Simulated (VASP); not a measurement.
Set up this calculation in VASP 6.6.1, as the native input.

```yaml
Task: single point
Functional: LDA
Potentials_or_basis: VASP PAW LDA potentials, release 64 (Co, C, N)
Cutoff: 600 eV
k_mesh: 6 × 6 × 6
Occupations: gaussian, width 0.1 eV
Spin: no spin polarisation
Dipole_correction: no
Further_INCAR_settings: ALGO = Normal; EDIFF = 1e-06; NBANDS = 16
```

The structure of CoCN lies in POSCAR:

```
CoCN
1.0
    1.4019882300      0.8094382820      3.6070378002
   -1.4019882300      0.8094382820      3.6070378002
    0.0000000000     -1.6188765640      3.6070378002
Co C N
1 1 1
Direct
    0.9974950000      0.9974950000      0.9974950000
    0.5551223300      0.5551223300      0.5551223300
    0.4381660000      0.4381660000      0.4381660000
```

One way to write it, as run:

INCAR

```
PREC = Accurate
ENCUT = 600
EDIFF = 1E-6
ISMEAR = 0
SIGMA = 0.1
LREAL = F
LASPH = T
NELM = 120
ALGO = Normal
ISIF = 2
LWAVE = F
LCHARG = T
LELF = T
LVHAR = T
NBANDS = 16
GGA_COMPAT = F
```

KPOINTS

```
regular mesh
0
Gamma
  6 6 6
```

Potentials or basis: VASP PAW LDA potentials, release 64 (Co, C, N).

Run with:

```sh
$ cat potpaw_LDA.64/Co/POTCAR potpaw_LDA.64/C/POTCAR potpaw_LDA.64/N/POTCAR > POTCAR
$ mpirun -np 1 vasp_std > vasp.out
```

It gave:

- Pressure: -16.7 GPa
- Largest force: 0.189 eV/Å
- Band gap on the k mesh: zero (band 9 reaches 8.79 eV, above the bottom of band 10 at 6.63 eV)

Caveat: the k points lie up to 0.44 Å⁻¹ apart; the run has no spin polarisation.

Wall time 23 s on 1 thread of Intel Xeon 6975P-C, on a shared host, peak memory 0.16 GiB.
